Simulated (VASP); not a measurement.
## Sn2F: single point with PBE

Crystal: Sn2F.

```
CELL_PARAMETERS angstrom
4.73741 0.00000 0.00000
-2.36871 4.10272 0.00000
0.00000 0.00000 3.29606
ATOMIC_POSITIONS crystal
Sn 0.33333 0.66667 0.23286
Sn 0.66667 0.33333 0.76714
F 0.00000 0.00000 0.00000
```

```
Program                 : VASP 6.6.1
Task                    : single point
Functional              : PBE
Potentials or basis     : VASP PAW PBE potentials, release 64 (Sn_d, F)
Cutoff                  : 520 eV
k mesh                  : 12 × 12 × 14
Occupations             : gaussian, width 0.1 eV
Spin                    : no spin polarisation
Dipole correction       : no
k mesh for the DOS      : 18 × 18 × 21
Occupations for the DOS : tetrahedron
Further INCAR settings  : ALGO = Normal; EDIFF = 1e-06
```

| Item | Value |
| --- | --- |
| Valence electrons inside the program's atomic spheres | Sn 12.11; F 6.02 |

Levels at points of the mesh, in eV from the Fermi level:
| k point | band 15 | band 16 | band 17 | band 18 | band 19 | band 20 |
| --- | --- | --- | --- | --- | --- | --- |
| (0.00, 0.00, 0.00) | -3.66 | -2.93 | -1.52 | -1.52 | 3.28 | 4.22 |
| (0.50, 0.00, 0.00) | -3.20 | -3.12 | -0.74 | 0.58 | 4.87 | 6.09 |

It took 4.7 min on 1 thread of Intel(R) Xeon(R) 6975P-C (Granite Rapids), with other jobs on the host, peak memory 0.82 GiB.

Caveat: spin-orbit coupling is left out, which moves the levels of the heavy elements.
